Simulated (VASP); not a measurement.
Set up this calculation in VASP 6.6.1, as the native input.

- Task: single point
- Functional: PBE
- Dispersion: D3(BJ)
- Potentials or basis: VASP PAW PBE potentials, release 64 (Zr_sv, S)
- Cutoff: 400 eV
- k mesh: 12 × 12 × 1
- Occupations: gaussian, width 0.05 eV
- Spin: no spin polarisation
- Dipole correction: yes
- Further INCAR settings: ALGO = Normal; EDIFF = 1e-06; NBANDS = 19; NELMDL = -8

The structure of ZrS2 lies in POSCAR:

```
ZrS2
1.0
    3.5981180000      0.0000000000      0.0000000000
   -1.7990590000      3.1160615900      0.0000000000
    0.0000000000      0.0000000000     23.3779916064
Zr S
1 2
Direct
    0.0000000000      0.0000000000      0.5000000000
    0.3333333300      0.6666666700      0.5722472585
    0.3333333300      0.6666666700      0.4277527415
```

The input as run:

INCAR

```
PREC = Accurate
ENCUT = 400
EDIFF = 1E-6
ISMEAR = 0
SIGMA = 0.05
LREAL = False
LASPH = True
NELM = 120
ALGO = Normal
ISIF = 2
LWAVE = False
LCHARG = True
LDIPOL = True
IDIPOL = 3
DIPOL = 0.5 0.5 0.500
GGA = PE
IVDW = 12
LELF = True
LVHAR = True
LVACPOTAV = True
NBANDS = 19
GGA_COMPAT = False
NELMDL = -8
```

KPOINTS

```
regular mesh
0
Gamma
  12 12 1
```

Potentials or basis: VASP PAW PBE potentials, release 64 (Zr_sv, S).

Launch:

```bash
$ cat potpaw_PBE.64/Zr_sv/POTCAR potpaw_PBE.64/S/POTCAR > POTCAR
$ mpirun -np 1 vasp_std > vasp.out
```

Results of the run:

The largest force is 1.644 eV/Å. The band gap on the k mesh is 1.06 eV (least direct gap 1.33 eV) and the dispersion energy per atom is -0.240 eV.

It took 66 s on 1 thread of Intel Xeon 8481C, with other jobs on the host, peak memory 0.31 GiB.
